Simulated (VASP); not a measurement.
Set up this calculation in VASP 6.6.1, as the native input.

* Task: single point
* Functional: r2SCAN
* Potentials or basis: VASP PAW PBE potentials, release 64 (Sr_sv, O, Si, Fe)
* Cutoff: 520 eV
* k mesh: 5 × 5 × 5
* Occupations: fermi-dirac, width 0.1 eV
* Spin: no spin polarisation
* Dipole correction: no
* Further INCAR settings: ALGO = Normal; EDIFF = 1e-07; NBANDS = 42

The system is SrFeSi2O6.

```
Sr O Si Fe
1.0
     2.46790    4.27452    0.00000
    -2.46790    4.27452    0.00000
    -2.46790    1.42484    5.58344
Sr O Si Fe
1 6 2 1
Direct
  0.00000 0.00000 0.00000
  0.46000 0.21300 0.73800
  0.32700 0.72200 0.73800
  0.95100 0.58900 0.73800
  0.54000 0.78700 0.26200
  0.67300 0.27800 0.26200
  0.04900 0.41100 0.26200
  0.26200 0.47600 0.78600
  0.73800 0.52400 0.21400
  0.50000 0.00000 0.50000
```

The input as run:

POSCAR

```
SrFeSi2O6
1.0
    2.4678988900      4.2745245500      0.0000000000
   -2.4678988900      4.2745245500      0.0000000000
   -2.4678988900      1.4248378900      5.5834449000
Sr O Si Fe
1 6 2 1
Direct
    0.0000000000      0.0000000000      0.0000000000
    0.4600000000      0.2130000000      0.7380000000
    0.3270000000      0.7220000000      0.7380000000
    0.9510000000      0.5890000000      0.7380000000
    0.5400000000      0.7870000000      0.2620000000
    0.6730000000      0.2780000000      0.2620000000
    0.0490000000      0.4110000000      0.2620000000
    0.2620000000      0.4760000000      0.7860000000
    0.7380000000      0.5240000000      0.2140000000
    0.5000000000      0.0000000000      0.5000000000
```

INCAR.step1

```
PREC     = Accurate       # precision mode
ENCUT    = 520            # plane-wave cutoff, eV
ISMEAR   = -1             # smearing method
SIGMA    = 0.1            # smearing width, eV
LREAL    = F              # projectors in reciprocal space
LASPH    = T              # aspherical terms in the spheres
NELM     = 100            # most SCF steps
NBANDS   = 42             # bands
GGA      = PE             # functional
ALGO     = Normal         # electronic algorithm
EDIFF    = 1E-4           # SCF threshold, eV
LWAVE    = T              # write WAVECAR
LCHARG   = F              # write CHGCAR
```

INCAR.step2

```
PREC     = Accurate       # precision mode
ENCUT    = 520            # plane-wave cutoff, eV
EDIFF    = 1E-7           # SCF threshold, eV
ISMEAR   = -1             # smearing method
SIGMA    = 0.1            # smearing width, eV
LREAL    = F              # projectors in reciprocal space
LASPH    = T              # aspherical terms in the spheres
NELM     = 100            # most SCF steps
ALGO     = Normal         # electronic algorithm
ISIF     = 2              # what is computed and relaxed
LWAVE    = F              # write WAVECAR
LCHARG   = F              # write CHGCAR
METAGGA  = R2SCAN         # meta-GGA
LMIXTAU  = T            
NBANDS   = 42             # bands
ISTART   = 1
```

KPOINTS

```
regular mesh
0
Gamma
  5 5 5
```

Potentials or basis: VASP PAW PBE potentials, release 64 (Sr_sv, O, Si, Fe).

The run is started by

```sh
$ cat potpaw_PBE.64/Sr_sv/POTCAR potpaw_PBE.64/O/POTCAR potpaw_PBE.64/Si/POTCAR potpaw_PBE.64/Fe/POTCAR > POTCAR
$ cp INCAR.step1 INCAR
$ mpirun -np 1 vasp_std > vasp.out
$ cp INCAR.step2 INCAR
$ mpirun -np 1 vasp_std > vasp.out
```

Results of the run:

```
Pressure               : 75.0 GPa
Largest force          : 21.932 eV/Å
Band gap on the k mesh : 1.67 eV (least direct gap 1.67 eV)
```

Caveat: the stress differs along the axes, from -8 to 116 GPa; the PAW data sets were made with another functional, which shifts forces and pressure a little; the run has no spin polarisation.

It took 5.1 min on 1 thread of Intel(R) Xeon(R) 6975P-C (Granite Rapids) (shared host), peak memory 0.36 GiB.
